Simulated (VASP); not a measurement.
**AgI: relaxation of cell and atoms with LDA**

Crystal: AgI.

```xyz
2
Lattice="-2.3424 2.3424 3.3169 2.3424 -2.3424 3.3169 2.3424 2.3424 -3.3169" Properties=species:S:1:pos:R:3 pbc="T T T"
Ag    2.3424    0.0000    1.6585
I     0.0000    0.0000    0.0000
```

* Program: VASP 6.6.1
* Task: relaxation of cell and atoms
* Functional: LDA
* Potentials or basis: VASP PAW LDA potentials, release 64 (Ag, I)
* Cutoff: 500 eV
* k mesh: 8 × 8 × 8
* Occupations: fermi-dirac, width 0.02 eV
* Spin: no spin polarisation
* Dipole correction: no
* Further INCAR settings: ALGO = Normal; EDIFF = 1e-07; IBRION = 2; EDIFFG = -0.005; NSW = 80; ISIF = 3

| Item | Value |
| --- | --- |
| Relaxed volume | 31.97 Å³/atom |
| Relaxed cell | a = 4.489 Å, b = 4.489 Å, c = 4.489 Å, α = 120.03°, β = 120.03°, γ = 89.94° |
| Space group after relaxing (to 0.1 Å) | F-43m (No. 216) |
| Energy gained by relaxing | 60.1 meV/atom |
| Ionic steps | 4 |
| Pressure after relaxing | 0.0 GPa |
| Band gap on the k mesh | 1.09 eV |

Step by step:
```tsv
step	energy change (eV)	largest force (eV/Å)	pressure (GPa)	volume (Å³)
1	0.0000	0.0000	-3.78	72.80
2	-0.1202	0.0000	-0.11	64.11
3	-0.1203	0.0000	-0.04	63.95
4	-0.1203	0.0000	0.00	63.94
```

Final structure:
```
Ag I
1.0
    -2.24351    2.24351    3.17603
     2.24351   -2.24351    3.17603
     2.24351    2.24351   -3.17603
Ag I
1 1
Direct
  0.25000 0.75000 0.50000
  0.00000 0.00000 0.00000
```

Levels at points of the mesh, in eV from the valence-band top:
```tsv
k point	band 7	band 8	band 9	band 10	band 11	band 12
(0.00, 0.00, 0.00)	0.00	0.00	0.00	1.09	5.51	5.51
(0.50, 0.00, 0.00)	-3.27	-0.84	-0.84	2.53	6.03	6.04
(0.50, 0.50, 0.00)	-2.93	-2.06	-2.05	3.22	3.66	8.51
(0.50, 0.50, 0.50)	-2.94	-2.05	-2.05	3.23	3.67	8.50
```

Run time: 2.5 min on 1 thread of Oxide Virtual Turin-like Processor, on a shared host, peak memory 0.19 GiB.

Caveat: spin-orbit coupling is left out, which moves the levels of the heavy elements.
